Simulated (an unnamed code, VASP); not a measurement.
## SiO2 in VASP and in the unnamed code

File POSCAR:

```
SiO2
1.0
    4.1854060871      0.0000000000      0.0000000000
    0.0000000000      4.1854060871      0.0000000000
    0.0000000000      0.0000000000      2.6687449852
Si O
2 4
Direct
    0.5000000000      0.5000000000      0.5749415928
    0.0000000000      0.0000000000      0.0749415928
    0.6938852015      0.6938852015      0.0000000000
    0.1938852015      0.8061147985      0.5000000000
    0.3061147985      0.3061147985      0.0000000000
    0.8061147985      0.1938852015      0.5000000000
```

File INCAR.step1:

```
ALGO = Normal ; EDIFF = 1E-4
ENCUT = 520 ; GGA = PE
ISMEAR = 0 ; LASPH = True
LCHARG = False ; LREAL = False
LWAVE = True ; NBANDS = 25
NELM = 100 ; PREC = Accurate
SIGMA = 0.05
```

Contents of INCAR.step2:

```
ALGO = Normal ; EDIFF = 1E-6
ENCUT = 520 ; ISIF = 2
ISMEAR = 0 ; ISTART = 1
LASPH = True ; LCHARG = False
LMIXTAU = True ; LREAL = False
LWAVE = False ; METAGGA = R2SCAN
NBANDS = 25 ; NELM = 100
PREC = Accurate ; SIGMA = 0.05
```

KPOINTS

```
k-points
0
Gamma
  6 6 8
```

Input for the unnamed code:

```yaml
crystal:
  lattice:
    - [4.1854060871, 0.0, 0.0]
    - [0.0, 4.1854060871, 0.0]
    - [0.0, 0.0, 2.6687449852]
  atoms:
    - { symbol: Si, position: [0.5, 0.5, 0.5749415928] }
    - { symbol: Si, position: [0.0, 0.0, 0.0749415928] }
    - { symbol: O, position: [0.6938852015, 0.6938852015, 0.0] }
    - { symbol: O, position: [0.1938852015, 0.8061147985, 0.5] }
    - { symbol: O, position: [0.3061147985, 0.3061147985, 0.0] }
    - { symbol: O, position: [0.8061147985, 0.1938852015, 0.5] }
basis:
  ecutwfc: 500
kpoints:
  mp_grid: { grid: [6, 6, 8] }
hamiltonian:
  xc: r2scan
scf:
  occupations: { method: gaussian, width: 0.05 }
output:
  forces: true
  stress: true
  eigenvalues: true
```

Change from the starting cell: all Si atoms moved -0.200 Å, as atom 1 towards its neighbour atom 1 (Si) at 2.669 Å.

Alike in both runs: task single point; functional r2SCAN; k mesh 6 × 6 × 8; occupations gaussian, width 0.05 eV; no spin polarisation.

```csv
,VASP,unnamed code
version,VASP 6.6.1,unnamed code
potentials or method,"VASP PAW PBE potentials, release 64 (Si, O)","scalar-relativistic, plane waves, PAW"
plane-wave cutoff (eV),520,500
valence electrons in the cell,32,32
```

```csv
,VASP,unnamed code,unnamed code less VASP
gap on the k mesh at the Fermi level (eV),6.24,6.25,+0.011
least direct gap on the mesh (eV),6.24,6.25,+0.011
pressure (GPa),11.8,11.2,-0.56
"traceless stress, the component that is largest in VASP (GPa)",4.60,3.97,-0.635
rms of the force components (eV/Å),2.170,2.124,-0.0459
```

VASP's potentials were made for PBE, not for r2SCAN. Atom by atom the forces differ by 0.048 eV/Å (rms over components).

Run times:

- unnamed code: 5.7 s of wall time on 1 thread of an Intel Xeon 6975P-C (Granite Rapids), started by `dft run input.yaml --threads 1 --pin off --max-ram 2560MiB --backend cpu --events-out ev --progress --plain --runs-dir out`.

Each run was timed once on a host shared with other jobs, which can slow it. A run may also have computed things that aren't shown. The unnamed code was a development build. These times show the scale of the cost.
